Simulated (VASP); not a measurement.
The system is SiW (CsCl type).

```
CELL_PARAMETERS angstrom
3.05709 0.00000 0.00000
0.00000 3.05709 0.00000
0.00000 0.00000 3.05709
ATOMIC_POSITIONS crystal
W 0.00000 0.00000 0.00000
Si 0.50000 0.50000 0.50000
```

Base run:

- Program: VASP 6.6.1
- Functional: PBE
- Potentials or basis: VASP PAW PBE potentials, release 64 (W_sv, Si)
- Cutoff: 500 eV
- k mesh: 11 × 11 × 11
- Occupations: fermi-dirac, width 0.28 eV
- Spin: no spin polarisation

Its results: band gap on the k mesh zero (bands 9 and 10 overlap by 2.91 eV); pressure 1.4 GPa.

Task: The run is repeated on the same cell with these changes: occupations from fermi-dirac, width 0.28 eV to fermi-dirac, width 0.15 eV. What comes out?

Result: Band gap on the k mesh zero (bands 9 and 10 overlap by 2.91 eV); pressure 0.7 GPa.

Caveats: spin-orbit coupling is left out, which moves the levels of the heavy elements; so wide a smearing shifts energies and pressures (at least some runs).

Of two timed runs behind this (PBE single point; inputs of 2 atoms), the shorter took 9.3 s of wall time and the longer 17 s, on one MPI rank of Intel Xeon (Emerald Rapids) or Intel Xeon 8481C. Launch command: `mpirun -np 1 vasp_std > vasp.out`. The hosts were shared with other jobs.
